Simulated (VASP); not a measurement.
# Hf30SiO64 (a cell with a defect) in VASP: single point with PBE

Aim: the single point of Hf30SiO64 (a cell with a defect) with PBE.

Program: VASP 6.6.1. These are calculated values, not measurements. Logs are shortened: lines on timing, memory, paths and dates and some standing lists are left out, and cuts for length are marked.

## Step 1: The cell of the first run

The cell holds a defect, 95 atoms: a = 10.323 Å, b = 10.425 Å, c = 10.705 Å, α = 90.00°, β = 99.66°, γ = 90.00°.

## Step 2: Single point, PBE

Contents of INCAR:

```
SYSTEM = Hf30SiO64
PREC     = Accurate       ! precision mode
ENCUT    = 520            ! plane-wave cutoff, eV
EDIFF    = 1E-6           ! SCF threshold, eV
ISMEAR   = -1             ! smearing method
SIGMA    = 0.01           ! smearing width, eV
LREAL    = Auto         
LASPH    = .TRUE.         ! aspherical terms in the spheres
NELM     = 120            ! most SCF steps
ALGO     = Normal         ! electronic algorithm
ISIF     = 2              ! what is computed and relaxed
LWAVE    = .FALSE.        ! write WAVECAR
LCHARG   = .FALSE.        ! write CHGCAR
GGA      = PE             ! functional
NBANDS   = 397            ! bands
NELECT   = 692.0        
GGA_COMPAT= .FALSE.
```

Contents of KPOINTS:

```
regular mesh
0
G
  1 1 1
  0 0 0
```

Contents of POSCAR:

```
Hf30SiO64
1.0
   10.3232443400      0.0000000000     -0.0100672100
    0.0000000000     10.4249879500      0.0000000000
   -1.7858212400      0.0000000000     10.5551946600
Hf Si O
30 1 64
Direct
    0.1418868601      0.2384230094      0.3490638992
    0.3583927982      0.2754551865      0.1437559481
    0.1353899501      0.0227044867      0.1048702591
    0.1364374115      0.2283642927      0.8501941303
    0.3628286115      0.4788643425      0.8913811611
    0.3717491630      0.2698678419      0.6469065419
    0.1325950717      0.0215018954      0.6002467095
    0.1393223126      0.7264377701      0.3523075326
    0.3601168134      0.9797895258      0.3947577952
    0.3568917365      0.7675981055      0.1468683387
    0.1367179664      0.5238860732      0.1035383433
    0.1366144532      0.7296045843      0.8520602998
    0.3615211739      0.9800159050      0.8982687497
    0.3658344099      0.7744469383      0.6480077490
    0.1418300948      0.5293794129      0.5988094997
    0.6424812463      0.2249511473      0.3580626521
    0.8582757004      0.4803757111      0.3997498462
    0.8617466121      0.2742839621      0.1466551242
    0.6348038427      0.0214087538      0.1063360497
    0.6440401429      0.2296696180      0.8560351541
    0.8588391338      0.4795613217      0.8921728511
    0.8605675347      0.2777830549      0.6452593944
    0.6398409508      0.0181354646      0.6064092250
    0.6245423242      0.7118712305      0.3643001880
    0.8609538834      0.9737439553      0.3974414057
    0.8556546832      0.7703553269      0.1468273306
    0.6366236610      0.5217946559      0.1052796334
    0.6339514110      0.7226888929      0.8447594203
    0.8614385689      0.9740913897      0.8951494110
    0.8520290141      0.7587691264      0.6430591546
    0.4297140216      0.4402008925      0.4422199847
    0.2700573668      0.3947940295      0.4658115632
    0.2756221545      0.1231108377      0.2626908205
    0.2726762051      0.1309738684      0.0138760197
    0.2087033718      0.3653770171      0.2147045255
    0.0302481924      0.1601983626      0.1780684843
    0.4638593912      0.4163770760      0.0772993579
    0.4639063973      0.3373372724      0.3322191922
    0.0290616024      0.0900020225      0.4231414685
    0.2275363807      0.3727650352      0.9769833706
    0.2747077408      0.1204884846      0.7626564739
    0.2675937784      0.1423920111      0.5119101160
    0.2305917454      0.3788253779      0.7231087310
    0.0299036199      0.1617762062      0.6754418346
    0.4965514118      0.3879483621      0.5804783412
    0.4682929583      0.3328498811      0.8293062028
    0.0310250756      0.0899620225      0.9261735715
    0.2191181679      0.8854651002      0.4813126685
    0.2599550669      0.6318331524      0.2458043746
    0.2771089884      0.6287247555      0.0069933068
    0.2223224582      0.8834802538      0.2366088213
    0.0199961034      0.6567108790      0.1753908255
    0.4622548691      0.9188229325      0.0819628292
    0.4606930791      0.8328927613      0.3307801520
    0.0335484328      0.5850879665      0.4219877399
    0.2222566137      0.8716730459      0.9884037045
    0.2742678792      0.6212526126      0.7623161269
    0.2625311157      0.6504723106      0.5169895139
    0.2211279659      0.8801284034      0.7378510196
    0.0320344469      0.6614472873      0.6739758694
    0.4609427571      0.9217290270      0.5758357475
    0.4645171551      0.8395690280      0.8331987874
    0.0342680430      0.5892007770      0.9260923459
    0.7401799861      0.3569850649      0.4824530207
    0.7745528519      0.1208501157      0.2637998328
    0.7758144349      0.1299242749      0.0134509397
    0.7238183560      0.3779824993      0.2387152405
    0.5323883018      0.1668571713      0.1783445711
    0.9645143388      0.4102751984      0.0692041210
    0.9708366877      0.3413251907      0.3213268657
    0.5313612878      0.0889500309      0.4278465221
    0.7205856731      0.3727651311      0.9937192657
    0.7781708176      0.1155217642      0.7626169169
    0.7743832500      0.1210750560      0.5144537883
    0.7392646067      0.3639547612      0.7558165045
    0.5342651913      0.1532305848      0.6847505700
    0.9770546034      0.4100542869      0.5701911152
    0.9797996723      0.3482870213      0.8182333086
    0.5324854543      0.0866646565      0.9300787867
    0.7152922784      0.8669241675      0.4894974621
    0.7658598908      0.6196462798      0.2605953903
    0.7723257209      0.6257863348      0.0147283087
    0.7212833574      0.8785065310      0.2405561804
    0.5302561079      0.6659362134      0.1751173957
    0.9663046199      0.9113746745      0.0749826997
    0.9654226768      0.8358158342      0.3232648210
    0.5009102994      0.5737927016      0.4121803443
    0.7234354686      0.8716205758      0.9887742778
    0.7905118249      0.6320886922      0.7749760674
    0.7814085718      0.6313002980      0.4999042438
    0.7228458853      0.8771526686      0.7386594272
    0.5297462457      0.6769737321      0.6764831248
    0.9630623202      0.9094040248      0.5734860934
    0.9688359311      0.8400403954      0.8228416201
    0.5322036622      0.5846329060      0.9254321801
```

Potentials or basis: VASP PAW PBE potentials, release 64 (Hf_pv, Si, O).

The run is started by

```sh
cat potpaw_PBE.64/Hf_pv/POTCAR potpaw_PBE.64/Si/POTCAR potpaw_PBE.64/O/POTCAR > POTCAR
mpirun -np 1 vasp_gam > vasp.out
```

OUTCAR:

```text
SYSTEM = Hf30SiO64
   PREC = Accurate
   ENCUT = 520
   EDIFF = 1E-6
   ISMEAR = -1
   LREAL = Auto
   LASPH = .TRUE.
   NELM = 120
   ISIF = 2
   GGA = PE
   NELECT = 692.0

 ion  position               nearest neighbor table
   1  0.142  0.238  0.349-  70 2.04  35 2.15  33 2.15  36 2.15  39 2.17  42 2.23  32 2.33  18 3.33
                             2 3.41   3 3.44   9 3.49   7 3.53   6 3.66
   2  0.358  0.275  0.144-  37 2.03  35 2.06  68 2.10  34 2.14  38 2.22  40 2.29  33 2.29   1 3.41
                            11 3.43   5 3.44  16 3.45   3 3.48   4 3.60
   3  0.135  0.023  0.105-  36 2.03  85 2.08  51 2.12  47 2.15  34 2.17  56 2.28  33 2.29  29 3.34
                             1 3.44   4 3.47   2 3.48  10 3.49  13 3.50   9 3.58
   4  0.136  0.228  0.850-  78 2.03  47 2.06  44 2.12  40 2.14  41 2.15  34 2.29  43 2.39  22 3.33
                             7 3.43  13 3.46   3 3.47   5 3.48   6 3.55   2 3.60
   5  0.363  0.479  0.891-  46 2.05  95 2.05  40 2.11  57 2.13  37 2.19  50 2.26  43 2.32  27 3.36
                             6 3.42   2 3.44   4 3.48  12 3.48  11 3.55  15 3.59
   6  0.372  0.270  0.647-  45 2.00  76 2.06  43 2.12  42 2.12  46 2.14  41 2.32  32 2.42  31 2.96
                            20 3.31   5 3.42   4 3.55   7 3.55  15 3.58   1 3.66
   7  0.133  0.022  0.600-  44 2.05  93 2.08  39 2.14  59 2.17  48 2.19  42 2.21  41 2.32  25 3.28
                             4 3.43   9 3.50  14 3.50   1 3.53   6 3.55  13 3.66
   8  0.139  0.726  0.352-  55 2.05  49 2.07  86 2.11  58 2.14  52 2.20  48 2.23  51 2.30  15 3.34
                            26 3.39  11 3.40  10 3.42   9 3.47  14 3.64
   9  0.360  0.980  0.395-  54 2.03  71 2.08  48 2.10  61 2.13  33 2.14  51 2.26  42 2.40  23 3.38
                            14 3.45  10 3.45   8 3.47   1 3.49   7 3.50   3 3.58
  10  0.357  0.768  0.147-  84 2.06  53 2.10  49 2.12  50 2.15  51 2.18  54 2.19  56 2.28  24 3.35
                            11 3.39   8 3.42   9 3.45  13 3.47   3 3.49  12 3.59
  11  0.137  0.524  0.104-  52 2.07  35 2.10  69 2.12  63 2.13  49 2.13  50 2.21  40 2.37  21 3.37
                            10 3.39   8 3.40   2 3.43  12 3.44   5 3.55
  12  0.137  0.730  0.852-  63 2.04  94 2.06  60 2.15  56 2.16  57 2.16  59 2.25  50 2.27  30 3.39
                            15 3.43  11 3.44  13 3.47   5 3.48  14 3.51  10 3.59
  13  0.362  0.980  0.898-  62 2.00  79 2.07  41 2.15  53 2.16  56 2.18  34 2.29  59 2.30  19 3.32
                            14 3.44   4 3.46  10 3.47  12 3.47   3 3.50   7 3.66
  14  0.366  0.774  0.648-  92 1.95  61 2.04  58 2.07  62 2.18  59 2.20  57 2.31  48 2.43  28 3.23
                            15 3.43  13 3.44   9 3.45   7 3.50  12 3.51   8 3.64
  15  0.142  0.529  0.599-  60 2.03  58 2.07  77 2.09  55 2.11  43 2.16  57 2.25  32 2.53   8 3.34
                            17 3.36  14 3.43  12 3.43   6 3.58   5 3.59
  16  0.642  0.225  0.358-  71 2.04  64 2.06  65 2.13  68 2.15  38 2.16  74 2.25  67 2.29  31 3.37
                            19 3.42  23 3.43  25 3.44   2 3.45  17 3.45  18 3.50  22 3.54
  17  0.858  0.480  0.400-  64 2.07  55 2.09  70 2.12  90 2.13  77 2.15  81 2.18  67 2.29  15 3.36
                            22 3.37  24 3.39  16 3.45  18 3.46  27 3.60
  18  0.862  0.274  0.147-  69 2.03  36 2.09  70 2.13  67 2.15  66 2.16  72 2.25  65 2.31   1 3.33
                            27 3.45  21 3.46  17 3.46  16 3.50  19 3.51  20 3.55
  19  0.635  0.021  0.106-  53 2.06  68 2.07  79 2.11  83 2.16  66 2.21  65 2.28  88 2.29  13 3.32
                            16 3.42  26 3.45  20 3.46  18 3.51  29 3.55  25 3.60
  20  0.644  0.230  0.856-  46 2.09  75 2.11  79 2.12  76 2.14  72 2.15  73 2.19  66 2.24   6 3.31
                            21 3.40  23 3.46  19 3.46  29 3.46  22 3.47  18 3.55
  21  0.859  0.480  0.892-  89 2.07  78 2.10  63 2.12  75 2.12  69 2.15  72 2.23  82 2.29  11 3.37
                            22 3.38  20 3.40  28 3.42  18 3.46  27 3.52
  22  0.861  0.278  0.645-  75 2.07  77 2.08  44 2.11  64 2.13  78 2.17  74 2.24  73 2.35   4 3.33
                            17 3.37  21 3.38  20 3.47  23 3.52  16 3.54
  23  0.640  0.018  0.606-  76 2.04  61 2.08  91 2.12  74 2.12  71 2.18  80 2.23  73 2.25   9 3.38
                            16 3.43  20 3.46  30 3.46  25 3.48  22 3.52  29 3.55
  24  0.625  0.712  0.364-  87 2.05  54 2.09  84 2.15  90 2.16  81 2.20  80 2.21  83 2.49  10 3.35
                            17 3.39  27 3.43  30 3.51  25 3.64  26 3.65
[... 384 lines left out ...]
   POTIM  = 0.5000    time-step for ionic-motion
   TEBEG  =    0.0;   TEEND  =   0.0 temperature during run
   PSTRESS=    0.0 pullay stress
   NELECT =     692.0000    total number of electrons
   NUPDOWN=      -1.0000    fix difference up-down
   EMIN   =  10.00;   EMAX   =-10.00  energy-range for DOS
   EFERMI =   0.00;   METHOD = LEGACY
   ISMEAR =    -1;   SIGMA  =   0.01  broadening in eV -4-tet -1-fermi 0-gaus
   EFERMI_NEDOS =   21; number of points for ismear=-14 and -15
   IALGO  =     38    algorithm
   IMIX   =      4    mixing-type and parameters
     AMIX     =   0.40;   BMIX     =  1.00
     AMIX_MAG =   1.60;   BMIX_MAG =  1.00
  volume/ion in A,a.u.               =      11.96        80.68
  Fermi-wavevector in a.u.,A,eV,Ry     =   1.387868  2.622690 26.207227  1.926177
  Thomas-Fermi vector in A             =   2.512048
   LORBIT       =      0    0 simple, 1 ext, 2 COOP (PROOUT), +10 PAW based schemes
   GGA     = PE    functional components
   LHFCALC =     F    Hartree Fock is set to
   AEXX    =    0.0000 exact exchange contribution
   IVDW    =     0    specifies the selected vdW correction
   LEPSILON=     F    determine dielectric tensor
   LRPA    =     F    only Hartree local field effects (RPA)
 non-spin polarized calculation
  energy-cutoff  :      520.00
  volume of cell :     1135.76
 maximum number of plane-waves:     15281
 NGX is ok and might be reduce to    80
   NGX = 39   NGY = 39   NGZ = 39

 number of electron     691.9999963 magnetization

 Free energy of the ion-electron system (eV)
  ---------------------------------------------------
  ext. energy  EPLUGINS =         0.00000000
  ---------------------------------------------------
  free energy    TOTEN  =      -930.59371550 eV

  energy without entropy =     -930.59371550  energy(sigma->0) =     -930.59371550

 E-fermi :   3.1299     XC(G=0): -11.1721

 val. band max:        2.7973876951   @ k =   0.0000   0.0000   0.0000
 cond. band min:       6.8089895731   @ k =   0.0000   0.0000   0.0000
 fundamental gap:      4.0116018781
 Fermi energy:         3.1299328731

 k-point     1 :       0.0000    0.0000    0.0000
  band No.  band energies     occupation
      1     -27.1020      2.00000
      2     -27.0442      2.00000
      3     -26.9764      2.00000
      4     -26.9701      2.00000
      5     -26.9656      2.00000
      6     -26.9634      2.00000
[... 350 lines left out ...]
    357       7.5419      0.00000
    358       7.5612      0.00000
 [bands above 358 left out]

------------------------ aborting loop because EDIFF is reached ----------------------------------------

  FORCE on cell =-STRESS in cart. coord.  units (eV):
  Direction    XX          YY          ZZ          XY          YZ          ZX
  --------------------------------------------------------------------------------------
  -------------------------------------------------------------------------------------
  Total       10.1769473     13.4205079     22.5112743     -8.1054910      0.2145284      0.1608233
  in kB       14.3562745     18.9318554     31.7558914    -11.4341413      0.3026279      0.2268679
  external PRESSURE =      21.6813405 kB  Pullay stress =       0.0000000 kB

 VOLUME and BASIS-vectors are now :
 -----------------------------------------------------------------------------
  energy-cutoff  :      520.00
  volume of cell :     1135.76
      direct lattice vectors                 reciprocal lattice vectors
    10.323244340  0.000000000 -0.010067210     0.096884757  0.000000000  0.016391821
     0.000000000 10.424987950  0.000000000     0.000000000  0.095923372  0.000000000
    -1.785821240  0.000000000 10.555194660     0.000092406  0.000000000  0.094755715

 POSITION                                       TOTAL-FORCE (eV/Angst)
 -----------------------------------------------------------------------------------
      0.84137      2.48556      3.68301        -0.046162     -0.036837     -0.135238
      3.44305      2.87162      1.51376         0.007439      0.032452      0.042507
      1.21038      0.23669      1.10556        -0.061010      0.006518     -0.052199
     -0.10982      2.38069      8.97259        -0.072063     -0.005490     -0.052508
      2.15372      4.99216      9.40505         0.048896     -0.004108      0.072360
      2.68240      2.81337      6.82448         0.096407      0.010452      0.097568
[... 87 lines left out ...]
      8.53208      8.75741      8.67550        -0.017498     -0.007925      0.000365
      3.84141      6.09479      9.76276         0.009519     -0.013853      0.024899
 -----------------------------------------------------------------------------------
    total drift:                               -0.024457      0.000431     -0.009999

  FREE ENERGIE OF THE ION-ELECTRON SYSTEM (eV)
  ---------------------------------------------------
  free  energy   TOTEN  =      -930.5937154992 eV

  energy  without entropy=     -930.5937154992  energy(sigma->0) =     -930.59371550
```

Run time: 12 min. Hardware: 1 thread of Intel Xeon Platinum 8259CL at 2.50GHz (Skylake/Cascade Lake), shared host; peak memory 1 GiB.

What came out:

- Free energy: -930.5937 eV
- Largest force: 0.216 eV/Å

Forces in eV/Å, atoms in the order of the input:
```
Hf  -0.046 -0.037 -0.135
Hf   0.007  0.032  0.043
Hf  -0.061  0.007 -0.052
Hf  -0.072 -0.005 -0.053
Hf   0.049 -0.004  0.072
Hf   0.096  0.010  0.098
Hf  -0.061  0.009 -0.067
Hf  -0.040 -0.059 -0.040
Hf   0.046 -0.045  0.056
Hf   0.020 -0.010  0.071
Hf  -0.053  0.029 -0.030
Hf  -0.065 -0.023 -0.061
Hf   0.068 -0.026  0.062
Hf   0.050 -0.012  0.054
Hf  -0.062  0.088 -0.052
Hf  -0.018 -0.004 -0.033
Hf   0.047 -0.013  0.079
Hf   0.061  0.027  0.046
Hf  -0.072  0.013 -0.071
Hf  -0.031  0.009 -0.074
Hf   0.059 -0.003  0.019
Hf   0.044  0.046  0.050
Hf  -0.054  0.019 -0.043
Hf  -0.063 -0.037 -0.042
Hf   0.057 -0.012  0.056
Hf   0.072 -0.005  0.053
Hf  -0.038  0.022 -0.063
Hf  -0.049 -0.016 -0.091
Hf   0.054 -0.016  0.036
Hf   0.043 -0.025  0.067
Si  -0.008  0.025 -0.029
O   -0.079 -0.061  0.023
O   -0.050  0.002  0.024
O   -0.039  0.001  0.014
O    0.032 -0.047 -0.035
O    0.025  0.021  0.018
O   -0.007 -0.007 -0.030
O    0.067 -0.122 -0.111
O    0.010 -0.034  0.053
O    0.059 -0.015 -0.034
O   -0.045 -0.004  0.028
O   -0.040  0.019  0.022
O    0.053  0.001 -0.023
O    0.038  0.003  0.035
O   -0.102 -0.133  0.115
O   -0.014  0.002 -0.054
O    0.029 -0.015  0.036
O    0.039  0.041  0.001
O   -0.070  0.093 -0.076
O   -0.045  0.003  0.014
O    0.049  0.012 -0.014
O    0.015  0.033  0.017
O    0.001  0.000 -0.043
O   -0.007  0.003 -0.030
O    0.020  0.003  0.049
O    0.043  0.003 -0.013
O   -0.046 -0.012  0.014
O   -0.097  0.043  0.054
O    0.038 -0.003 -0.013
O    0.016  0.008  0.032
O   -0.001 -0.005 -0.040
O   -0.030  0.009 -0.043
O    0.026 -0.001  0.042
O    0.085 -0.059 -0.058
O   -0.057 -0.001  0.017
O   -0.048  0.019  0.006
O    0.051 -0.001 -0.013
O    0.023 -0.008  0.030
O   -0.035  0.005 -0.025
O   -0.009 -0.025 -0.037
O    0.023 -0.017  0.022
O    0.039 -0.009  0.001
O   -0.055 -0.019  0.020
O   -0.062 -0.019 -0.009
O    0.069 -0.088  0.091
O    0.031  0.018  0.018
O   -0.035  0.031 -0.033
O   -0.019 -0.045 -0.024
O    0.019 -0.013  0.044
O    0.039  0.008  0.013
O   -0.046 -0.023  0.000
O   -0.052  0.004  0.031
O    0.072  0.033 -0.035
O    0.004 -0.009  0.041
O   -0.014  0.017 -0.042
O   -0.031  0.004 -0.032
O    0.137  0.158 -0.054
O    0.059  0.008  0.012
O   -0.025  0.035  0.042
O    0.015  0.044 -0.050
O    0.037  0.000 -0.011
O   -0.065  0.114  0.113
O   -0.009  0.032 -0.063
O   -0.017 -0.008  0.000
O    0.010 -0.014  0.025
```

Levels at points of the mesh, in eV from the Fermi level:
```tsv
k point	band 344	band 345	band 346	band 347	band 348	band 349
(0.00, 0.00, 0.00)	-0.43	-0.38	-0.33	3.68	3.86	3.96
```

Caveat: the k points lie up to 0.62 Å⁻¹ apart; the cell carries a net charge on a neutralising background, which shifts energy and pressure; the cell is charged against a uniform background, so pressure and absolute levels hang on convention; spin-orbit coupling is left out, which moves the levels of the heavy elements.
